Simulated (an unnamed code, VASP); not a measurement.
## Li2ClF: VASP beside the unnamed code

```
CELL_PARAMETERS angstrom
3.34315 0.00000 0.00000
0.00000 3.34315 0.00000
0.00000 0.00000 4.60128
ATOMIC_POSITIONS crystal
F 0.00000 0.00000 0.00000
Li 0.00000 0.00000 0.50000
Li 0.50000 0.50000 0.00000
Cl 0.50000 0.50000 0.50000
```

Alike in both runs: task single point; functional r2SCAN; k mesh 3 × 3 × 3; no spin polarisation.

|  | VASP | unnamed code |
| --- | --- | --- |
| version | VASP 6.6.1 | unnamed code |
| potentials or method | VASP PAW PBE potentials, release 64 (F, Li_sv, Cl) | plane waves |
| plane-wave cutoff (eV) | 830 | 500 |
| occupations | gaussian, width 0.01 eV | fixed |
| valence electrons in the cell | 20 | 20 |

The unnamed code gave:

- gap on the k mesh at the Fermi level (eV): 7.71
- pressure (GPa): 0.3

Question: What did VASP give for the same quantities?

Answer: gap on the k mesh at the Fermi level (eV): 7.80; pressure (GPa): -0.1.

VASP's potentials were made for PBE, not for r2SCAN.

The k mesh is coarse, so the values compare programs but aren't converged.

Cost of the runs:

- unnamed code: 0.67 s of wall time on 4 threads of an Intel Xeon 6975P-C (Granite Rapids), started by `dft run input.yaml --threads 4 --pin off --max-ram 3686MiB --backend cpu --events-out ev --progress --plain --runs-dir out`.

Each run was timed once on a host shared with other jobs, which can slow it. A time includes anything else that the run computed. The unnamed code was a development build. These times show the scale of the cost.
